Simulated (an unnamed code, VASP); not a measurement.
# Two plane-wave programs on ScB2Sb3

```
CELL_PARAMETERS angstrom
3.50436 0.00000 0.00000
0.00000 3.50436 0.00000
0.00000 0.00000 12.23326
ATOMIC_POSITIONS crystal
Sc 0.50000 0.50000 0.15158
B 0.00000 0.00000 0.02411
B 0.50000 0.50000 0.49128
Sb 0.00000 0.00000 0.65145
Sb 0.00000 0.00000 0.32937
Sb 0.50000 0.50000 0.85221
```

Change from the starting cell: species swapped into the Zr3TiCu2 type (P4mm, No. 99).

Alike in both runs: task single point; functional PBE; k mesh 6 × 6 × 2; occupations gaussian, width 0.1 eV; no spin polarisation.

|  | VASP | unnamed code |
| --- | --- | --- |
| version | VASP 6.6.1 | unnamed code |
| potentials or method | VASP PAW PBE potentials, release 64 (Sc_sv, B, Sb) | scalar-relativistic, plane waves, PAW |
| plane-wave cutoff (eV) | 520 | 420 |
| valence electrons in the cell | 32 | 62 |

```tsv
	VASP	unnamed code	unnamed code less VASP
gap on the k mesh at the Fermi level (eV)	none	none	-
pressure (GPa)	-10.8	-10.8	+0.05
traceless stress, the component that is largest in VASP (GPa)	-0.86	-0.87	-0.004
rms of the force components (eV/Å)	0.382	0.383	+0.0005
```

Atom by atom the forces differ by 0.004 eV/Å (rms over components). A gap of «none» marks a metal or a gap that the smearing closes. With one functional, cell and mesh, what is left measures potentials, basis and numerics. VASP's potentials hold 32 valence electrons a cell and the unnamed code's 62, so a difference there can come from the potentials and not from the codes.

Spin-orbit coupling is off throughout.

Run times:

- unnamed code: 8.5 s of wall time on 1 thread of an Intel Xeon at 2.7 GHz, started by `dft run input.yaml --threads 1 --pin off --max-ram 2560MiB --backend cpu --events-out ev --progress --plain --runs-dir out`.

Each time is that of a single run on a shared host, so it is rough. A time includes anything else that the run computed. The unnamed code was a development build.
